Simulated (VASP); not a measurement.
# Ti3Si in VASP: a series of runs

The runs below take Ti3Si through single point, with PBEsol.

Everything below comes from runs of VASP 6.6.1. Logs are shortened: lines on timing, memory, paths and dates and some standing lists are left out, and cuts for length are marked.

## Step 1: The cell of the first run

Symmetry: Fm-3m, No. 225, cubic system. Conventional cell: a = 6.289 Å, b = 6.289 Å, c = 6.289 Å, α = 90.00°, β = 90.00°, γ = 90.00°. Within 3.6 Å of Ti (site symmetry m-3m) lie 8 Ti at 2.72 Å and 6 Si at 3.14 Å. Within 3.6 Å of Ti (site symmetry -43m) lie 10 Ti at 2.72 to 3.14 Å and 4 Si at 2.72 Å. Within 3.6 Å of Si (site symmetry m-3m) lie 14 Ti at 2.72 to 3.14 Å.

## Step 2: Single point, PBEsol

INCAR

```
SYSTEM = Ti3Si
PREC = Accurate ; ENCUT = 520
EDIFF = 1E-6 ; ISMEAR = -1
SIGMA = 0.05 ; LREAL = .FALSE.
LASPH = .TRUE. ; NELM = 100
ALGO = Fast ; ISIF = 2
LWAVE = .FALSE. ; LCHARG = .FALSE.
GGA = PS ; NBANDS = 28
```

KPOINTS

```
Automatic mesh
0
G
  7 7 7
  0 0 0
```

POSCAR

```
Ti3Si
1.0
    0.0000000000      3.1443560000      3.1443560000
    3.1443560000      0.0000000000      3.1443560000
    3.1443560000      3.1443560000      0.0000000000
Ti Si
3 1
Direct
    0.0000000000      0.0000000000      0.0000000000
    0.2500000000      0.2500000000      0.2500000000
    0.7500000000      0.7500000000      0.7500000000
    0.5000000000      0.5000000000      0.5000000000
```

Potentials or basis: VASP PAW PBE potentials, release 64 (Ti_sv, Si).

Run with:

```
$ cat potpaw_PBE.64/Ti_sv/POTCAR potpaw_PBE.64/Si/POTCAR > POTCAR
$ mpirun -np 1 vasp_std > vasp.out
```

OUTCAR:

```text
SYSTEM = Ti3Si
   PREC = Accurate
   ENCUT = 520
   EDIFF = 1E-6
   ISMEAR = -1
   LREAL = .FALSE.
   LASPH = .TRUE.
   NELM = 100
   ISIF = 2
   GGA = PS

 ion  position               nearest neighbor table
   1  0.000  0.000  0.000-   3 2.72   3 2.72   3 2.72   2 2.72   3 2.72   2 2.72   2 2.72   2 2.72

   2  0.250  0.250  0.250-   1 2.72   1 2.72   1 2.72   1 2.72   4 2.72   4 2.72   4 2.72   4 2.72

   3  0.750  0.750  0.750-   4 2.72   4 2.72   4 2.72   1 2.72   4 2.72   1 2.72   1 2.72   1 2.72

   4  0.500  0.500  0.500-   2 2.72   2 2.72   2 2.72   2 2.72   3 2.72   3 2.72   3 2.72   3 2.72

  LATTYP: Found a face centered cubic cell.
 ALAT       =     6.2887120000

  Lattice vectors:

 A1 = (   0.0000000000,   3.1443560000,   3.1443560000)
 A2 = (   3.1443560000,   0.0000000000,   3.1443560000)
 A3 = (   3.1443560000,   3.1443560000,   0.0000000000)

Analysis of symmetry for initial positions (statically):
=====================================================================
 Subroutine PRICEL returns:
 Original cell was already a primitive cell.

 Routine SETGRP: Setting up the symmetry group for a
 face centered cubic supercell.

 Subroutine GETGRP returns: Found 48 space group operations
 (whereof 48 operations were pure point group operations)
 out of a pool of 48 trial point group operations.

The static configuration has the point symmetry O_h .

Analysis of symmetry for dynamics (positions and initial velocities):
=====================================================================
 Subroutine PRICEL returns:
 Original cell was already a primitive cell.

 Routine SETGRP: Setting up the symmetry group for a
 face centered cubic supercell.

 Subroutine GETGRP returns: Found 48 space group operations
 (whereof 48 operations were pure point group operations)
 out of a pool of 48 trial point group operations.

The dynamic configuration has the point symmetry O_h .

 Subroutine INISYM returns: Found 48 space group operations
 (whereof 48 operations are pure point group operations),
 and found     1 'primitive' translations

----------------------------------------------------------------------------------------

                                     Primitive cell

  volume of cell :      62.1763

  direct lattice vectors                    reciprocal lattice vectors
     0.000000000  3.144356000  3.144356000    -0.159015073  0.159015073  0.159015073
     3.144356000  0.000000000  3.144356000     0.159015073 -0.159015073  0.159015073
     3.144356000  3.144356000  0.000000000     0.159015073  0.159015073 -0.159015073

  length of vectors
     4.446790900  4.446790900  4.446790900     0.275422186  0.275422186  0.275422186

  position of ions in fractional coordinates (direct lattice)
     0.000000000  0.000000000  0.000000000
     0.250000000  0.250000000  0.250000000
     0.750000000  0.750000000  0.750000000
     0.500000000  0.500000000  0.500000000

  ion indices of the primitive-cell ions
   primitive index   ion index
                 1           1
                 2           2
                 3           3
                 4           4

----------------------------------------------------------------------------------------

 KPOINTS: Automatic mesh

Automatic generation of k-mesh.
 Grid dimensions read from file:
 generate k-points for:    7    7    7

 Generating k-lattice:

  Cartesian coordinates                     Fractional coordinates (reciprocal lattice)
    -0.022716439  0.022716439  0.022716439     0.142857143  0.000000000  0.000000000
     0.022716439 -0.022716439  0.022716439     0.000000000  0.142857143  0.000000000
     0.022716439  0.022716439 -0.022716439     0.000000000  0.000000000  0.142857143

  Length of vectors
     0.039346027  0.039346027  0.039346027

  Shift w.r.t. Gamma in fractional coordinates (k-lattice)
     0.000000000  0.000000000  0.000000000

 Subroutine IBZKPT returns following result:
 ===========================================

 Found     20 irreducible k-points:

 Following reciprocal coordinates:
            Coordinates               Weight
  0.000000  0.000000  0.000000      1.000000
  0.142857  0.000000  0.000000      8.000000
  0.285714  0.000000  0.000000      8.000000
  0.428571  0.000000  0.000000      8.000000
  0.142857  0.142857  0.000000      6.000000
  0.285714  0.142857  0.000000     24.000000
[... 12 lines left out ...]
 -0.428571  0.428571  0.142857     24.000000
 -0.285714  0.428571  0.142857     24.000000
   k-points           NKPTS =     20   k-points in BZ     NKDIM =     20   number of bands    NBANDS=     28
   number of dos      NEDOS =    301   number of ions     NIONS =      4
   total plane-waves  NPLWV =  46656
   dimension x,y,z NGX =    36 NGY =   36 NGZ =   36
   dimension x,y,z NGXF=    72 NGYF=   72 NGZF=   72
   ions per type =               3   1
   NGX,Y,Z   is equivalent  to a cutoff of  13.46, 13.46, 13.46 a.u.
   NGXF,Y,Z  is equivalent  to a cutoff of  26.92, 26.92, 26.92 a.u.
 SYSTEM =  Ti3Si
   PREC   = accura    normal or accurate (medium, high low for compatibility)
   ISTART =      0    job   : 0-new  1-cont  2-samecut
   ICHARG =      2    charge: 1-file 2-atom 10-const
   ISPIN  =      1    spin polarized calculation?
   LNONCOLLINEAR =      F non collinear calculations
   LSORBIT =      F    spin-orbit coupling
   LASPH  =      T    aspherical Exc in radial PAW
   ENCUT  =  520.0 eV  38.22 Ry    6.18 a.u.   8.27  8.27  8.27*2*pi/ulx,y,z
   NELM   =    100;   NELMIN=  2; NELMDL= -5     # of ELM steps
   EDIFF  = 0.1E-05   stopping-criterion for ELM
   LREAL  =      F    real-space projection
   EDIFFG = 0.1E-04   stopping-criterion for IOM
   NSW    =      0    number of steps for IOM
   IBRION =     -1    ionic relax: 0-MD 1-quasi-New 2-CG
   NFREE  =      0    steps in history (QN), initial steepest desc. (CG)
   ISIF   =      2    stress and relaxation
   ISYM   =      2    0-nonsym 1-usesym 2-fastsym
   POTIM  = 0.5000    time-step for ionic-motion
   TEBEG  =    0.0;   TEEND  =   0.0 temperature during run
   PSTRESS=    0.0 pullay stress
   NELECT =      40.0000    total number of electrons
   NUPDOWN=      -1.0000    fix difference up-down
   EMIN   =  10.00;   EMAX   =-10.00  energy-range for DOS
   EFERMI =   0.00;   METHOD = LEGACY
   ISMEAR =    -1;   SIGMA  =   0.05  broadening in eV -4-tet -1-fermi 0-gaus
   EFERMI_NEDOS =   21; number of points for ismear=-14 and -15
   IALGO  =     68    algorithm
   IMIX   =      4    mixing-type and parameters
     AMIX     =   0.40;   BMIX     =  1.00
     AMIX_MAG =   1.60;   BMIX_MAG =  1.00
  volume/ion in A,a.u.               =      15.54       104.90
  Fermi-wavevector in a.u.,A,eV,Ry     =   1.413253  2.670660 27.174683  1.997283
  Thomas-Fermi vector in A             =   2.534917
   LORBIT       =      0    0 simple, 1 ext, 2 COOP (PROOUT), +10 PAW based schemes
   GGA     = PS    functional components
   LHFCALC =     F    Hartree Fock is set to
   AEXX    =    0.0000 exact exchange contribution
   IVDW    =     0    specifies the selected vdW correction
   LEPSILON=     F    determine dielectric tensor
   LRPA    =     F    only Hartree local field effects (RPA)
 non-spin polarized calculation
 RMM-DIIS sequential band-by-band and
  energy-cutoff  :      520.00
  volume of cell :       62.18
 maximum number of plane-waves:      1691
 NGX is ok and might be reduce to    36
   NGX = 17   NGY = 17   NGZ = 17

 number of electron      39.9999991 magnetization

 Free energy of the ion-electron system (eV)
  ---------------------------------------------------
  ext. energy  EPLUGINS =         0.00000000
  ---------------------------------------------------
  free energy    TOTEN  =       -32.19992825 eV

  energy without entropy =      -32.13015482  energy(sigma->0) =      -32.16504154

 E-fermi :   9.1813     XC(G=0): -11.8647

 val. band max:        9.1783838208   @ k =   0.4286   0.2857   0.0000
 cond. band min:       9.1922583230   @ k =  -0.1429   0.1429   0.0000
 fundamental gap:      0.0138745022
 Fermi energy:         9.1813438598

 k-point     1 :       0.0000    0.0000    0.0000
  band No.  band energies     occupation
      1     -47.1128      2.00000
      2     -47.0265      2.00000
      3     -46.6413      2.00000
      4     -23.5206      2.00000
      5     -23.5206      2.00000
      6     -23.5206      2.00000
[... 20 lines left out ...]
     27      12.3572      0.00000
     28      13.7844      0.00000

 k-point     2 :       0.1429    0.0000    0.0000
  band No.  band energies     occupation
      1     -47.1058      2.00000
      2     -47.0290      2.00000
      3     -46.6460      2.00000
      4     -23.5763      2.00000
      5     -23.5505      2.00000
      6     -23.5505      2.00000
[... 20 lines left out ...]
     27      12.2946      0.00000
     28      12.4833      0.00000

 k-point     3 :       0.2857    0.0000    0.0000
  band No.  band energies     occupation
      1     -47.0881      2.00000
      2     -47.0362      2.00000
      3     -46.6569      2.00000
      4     -23.5963      2.00000
      5     -23.5834      2.00000
      6     -23.5834      2.00000
[... 20 lines left out ...]
     27      12.2794      0.00000
     28      12.6734      0.00000

 k-point     4 :       0.4286    0.0000    0.0000
  band No.  band energies     occupation
      1     -47.0677      2.00000
      2     -47.0476      2.00000
      3     -46.6661      2.00000
      4     -23.6027      2.00000
      5     -23.6027      2.00000
      6     -23.5751      2.00000
[... 20 lines left out ...]
     27      12.1959      0.00000
     28      12.3141      0.00000

 k-point     5 :       0.1429    0.1429    0.0000
  band No.  band energies     occupation
      1     -47.1036      2.00000
      2     -47.0296      2.00000
      3     -46.6476      2.00000
      4     -23.5937      2.00000
      5     -23.5937      2.00000
      6     -23.5126      2.00000
[... 20 lines left out ...]
     27      12.4662      0.00000
     28      13.3435      0.00000

 k-point     6 :       0.2857    0.1429    0.0000
  band No.  band energies     occupation
      1     -47.0899      2.00000
      2     -47.0347      2.00000
      3     -46.6565      2.00000
      4     -23.6275      2.00000
      5     -23.6249      2.00000
      6     -23.5412      2.00000
[... 339 lines left out ...]
      5     -23.6305      2.00000
      6     -23.5621      2.00000
[... 20 lines left out ...]
     27      12.3372      0.00000
     28      13.0388      0.00000

 k-point    18 :      -0.4286    0.2857    0.1429
  band No.  band energies     occupation
      1     -47.0609      2.00000
      2     -47.0481      2.00000
      3     -46.6727      2.00000
      4     -23.6897      2.00000
      5     -23.6069      2.00000
      6     -23.5800      2.00000
[... 20 lines left out ...]
     27      12.0666      0.00000
     28      12.3772      0.00000

 k-point    19 :      -0.4286    0.4286    0.1429
  band No.  band energies     occupation
      1     -47.0598      2.00000
      2     -47.0456      2.00000
      3     -46.6763      2.00000
      4     -23.7226      2.00000
      5     -23.6647      2.00000
      6     -23.5582      2.00000
[... 20 lines left out ...]
     27      11.9716      0.00000
     28      12.2136      0.00000

 k-point    20 :      -0.2857    0.4286    0.1429
  band No.  band energies     occupation
      1     -47.0530      2.00000
      2     -47.0516      2.00000
      3     -46.6771      2.00000
      4     -23.7238      2.00000
      5     -23.6188      2.00000
      6     -23.5392      2.00000
[... 20 lines left out ...]
     27      11.9421      0.00000
     28      12.0299      0.00000

------------------------ aborting loop because EDIFF is reached ----------------------------------------

  FORCE on cell =-STRESS in cart. coord.  units (eV):
  Direction    XX          YY          ZZ          XY          YZ          ZX
  --------------------------------------------------------------------------------------
  -------------------------------------------------------------------------------------
  Total       -1.9483438     -1.9483438     -1.9483438      0.0000000     -0.0000000      0.0000000
  in kB      -50.2054717    -50.2054717    -50.2054717      0.0000000     -0.0000000      0.0000000
  external PRESSURE =     -50.2054717 kB  Pullay stress =       0.0000000 kB

 VOLUME and BASIS-vectors are now :
 -----------------------------------------------------------------------------
  energy-cutoff  :      520.00
  volume of cell :       62.18
      direct lattice vectors                 reciprocal lattice vectors
     0.000000000  3.144356000  3.144356000    -0.159015073  0.159015073  0.159015073
     3.144356000  0.000000000  3.144356000     0.159015073 -0.159015073  0.159015073
     3.144356000  3.144356000  0.000000000     0.159015073  0.159015073 -0.159015073

 POSITION                                       TOTAL-FORCE (eV/Angst)
 -----------------------------------------------------------------------------------
      0.00000      0.00000      0.00000        -0.000000     -0.000000      0.000000
      1.57218      1.57218      1.57218        -0.000000     -0.000000     -0.000000
      4.71653      4.71653      4.71653         0.000000      0.000000      0.000000
      3.14436      3.14436      3.14436        -0.000000     -0.000000      0.000000
 -----------------------------------------------------------------------------------
    total drift:                                0.000000      0.000000      0.000000

  FREE ENERGIE OF THE ION-ELECTRON SYSTEM (eV)
  ---------------------------------------------------
  free  energy   TOTEN  =       -32.1999282506 eV

  energy  without entropy=      -32.1301548199  energy(sigma->0) =      -32.16504154
```

Run time: 2.4 min. Hardware: 1 thread of Intel Xeon Platinum 8259CL at 2.50GHz (Skylake/Cascade Lake), shared host; peak memory 0.21 GiB.

Results:

```yaml
Free_energy: -32.1999 eV
Pressure: -5.0 GPa
Band_gap_on_the_k_mesh: zero (band 20 reaches 9.29 eV, above the bottom of band 21 at 8.98 eV)
```

Levels at points of the mesh, in eV from the Fermi level:
```csv
k point,band 16,band 17,band 18,band 19,band 20,band 21,band 22,band 23,band 24,band 25
"(0.00, 0.00, 0.00)",-2.72,-1.99,-1.99,-0.02,-0.02,-0.02,2.10,2.29,2.29,2.29
```

Caveat: the PAW data sets were made with another functional, which shifts forces and pressure a little.

## Step 3: Single point, PBEsol (atoms moved at random)

INCAR

```
  PREC = Accurate
  ENCUT = 520
  EDIFF = 1E-6
  ISMEAR = -1
  SIGMA = 0.05
  LREAL = F
  LASPH = T
  NELM = 80
  ALGO = Fast
  ISIF = 2
  LWAVE = F
  LCHARG = T
  GGA = PS
  LELF = T
  LVHAR = T
  NBANDS = 28
```

KPOINTS

```
regular mesh
0
Gamma
  7 7 7
```

POSCAR

```
Ti3Si
1.0
    0.0000000000      3.1443560000      3.1443560000
    3.1443560000      0.0000000000      3.1443560000
    3.1443560000      3.1443560000      0.0000000000
Ti Si
3 1
Direct
    0.0157130000      0.0024170000     -0.0161480000
    0.2485030000      0.2492450000      0.2434870000
    0.7517640000      0.7557860000      0.7510710000
    0.5060350000      0.4908640000      0.5154060000
```

Potentials or basis: VASP PAW PBE potentials, release 64 (Ti_sv, Si).

Run with:

```
$ cat potpaw_PBE.64/Ti_sv/POTCAR potpaw_PBE.64/Si/POTCAR > POTCAR
$ mpirun -np 1 vasp_std > vasp.out
```

Wall time 12 min (1 thread of Intel Xeon Platinum 8375C at 2.90GHz (Ice Lake), shared host); peak memory 0.38 GiB.

The run converged. Its results:

- Free energy: -32.1662 eV
- Pressure: -4.7 GPa
- Largest force: 0.511 eV/Å
- Band gap on the k mesh: zero (band 20 reaches 9.29 eV, above the bottom of band 21 at 8.96 eV)

Forces in eV/Å, atoms in the order of the input:
```
Ti   0.154 -0.077 -0.195
Ti   0.102  0.377  0.087
Ti  -0.164  0.186 -0.019
Si  -0.093 -0.486  0.126
```

Stress tensor (GPa, compression positive):
```
-4.72 -0.15 -0.33
-0.15 -4.75 -0.35
-0.33 -0.35 -4.71
```

Levels at points of the mesh, in eV from the Fermi level:
| k point | band 18 | band 19 | band 20 | band 21 | band 22 | band 23 |
| --- | --- | --- | --- | --- | --- | --- |
| (0.00, 0.00, 0.00) | -1.97 | -0.03 | -0.03 | 0.01 | 1.98 | 2.29 |

Caveat: the cell differs from its parent crystal (atoms moved at random); the PAW data sets were made with another functional, which shifts forces and pressure a little.
